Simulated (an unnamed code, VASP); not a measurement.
## One calculation of Lu, two programs

```xyz
2
Lattice="3.3824 0.0000 0.0000 -1.6912 2.9292 0.0000 0.0000 0.0000 5.2524" Properties=species:S:1:pos:R:3 pbc="T T T"
Lu    0.0000    1.9528    1.3131
Lu    1.6912    0.9764    3.9393
```

Alike in both runs: task single point; functional LDA; k mesh 11 × 11 × 6; occupations fermi-dirac, width 0.1 eV; no spin polarisation.

|  | VASP | unnamed code |
| --- | --- | --- |
| version | VASP 6.6.1 | unnamed code |
| potentials or method | VASP PAW PBE potentials, release 64 (Lu) | plane waves (800 eV) with PAW, scalar-relativistic |
| plane-wave cutoff (eV) | 520 | 800 |
| valence electrons in the cell | 50 | 50 |

```tsv
	VASP	unnamed code	unnamed code less VASP
pressure (GPa)	0.2	0.0	-0.25
traceless stress, the component that is largest in VASP (GPa)	0.07	0.04	-0.024
```

VASP's potentials were made for PBE, not for LDA, and the unnamed code warns of the same on its side. LDA's correlation is that of Perdew and Zunger in VASP and of Perdew and Wang (1992) in the unnamed code.

Neither program's run includes spin-orbit coupling.

Cost of the runs:

|  | VASP | unnamed code |
| --- | --- | --- |
| wall time | not given | 2.8 s |
| run on | 1 core | 2 threads |
| processor | Intel Xeon Platinum 8488C (Sapphire Rapids) | AMD EPYC 9R45 (Zen 5) |
| launch command | `mpirun -np 1 vasp_std > vasp.out` | `dft run input.yaml --threads 2 --pin off --max-ram 5120MiB --backend cpu --events-out ev --progress --plain --runs-dir out` |

Each run was timed once on a shared host, so it is rough. A time includes anything else that the run computed. The unnamed code was a development build.
